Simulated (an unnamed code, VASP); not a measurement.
NaMgBr3: VASP beside the unnamed code

```
Na Mg Br
1.0
     5.26880    0.00000    0.00000
     0.00000    5.26880    0.00000
     0.00000    0.00000    5.26880
Na Mg Br
1 1 3
Direct
  0.00000 0.00000 0.00000
  0.50000 0.50000 0.50000
  0.50000 0.50000 0.00000
  0.50000 0.00000 0.50000
  0.00000 0.50000 0.50000
```

Alike in both runs: task single point; functional r2SCAN; k mesh 6 × 6 × 6; no spin polarisation.

|  | VASP | unnamed code |
| --- | --- | --- |
| version | VASP 6.6.1 | unnamed code |
| potentials or method | VASP PAW PBE potentials, release 64 (Na_pv, Mg, Br) | plane waves, PAW |
| plane-wave cutoff (eV) | 520 | 500 |
| occupations | gaussian, width 0.01 eV | fixed |
| valence electrons in the cell | 30 | 40 |

The unnamed code gave:

| Quantity | Value |
| --- | --- |
| gap on the k mesh at the Fermi level (eV) | 3.67 |
| pressure (GPa) | 0.0 |

Task: What did VASP give for the same quantities?

Result: gap on the k mesh at the Fermi level (eV): 3.63; pressure (GPa): -0.1.

VASP's potentials were made for PBE, not for r2SCAN. VASP's potentials hold 30 valence electrons a cell and the unnamed code's 40, so a difference there can come from the potentials and not from the codes.

Run times:

|  | VASP | unnamed code |
| --- | --- | --- |
| wall time | not given | 6.8 s |
| run on | 1 core | 2 threads |
| processor | Intel Xeon Platinum 8488C (Sapphire Rapids) | Arm Neoverse V1 |
| launch command | `mpirun -np 1 vasp_std > vasp.out` | `dft run input.yaml --threads 2 --pin off --max-ram 3686MiB --backend cpu --events-out ev --progress --plain --runs-dir out` |

Each run was timed once on a shared host, so it is rough. A run may also have computed things that aren't shown. The unnamed code was a development build. These times show the scale of the cost.
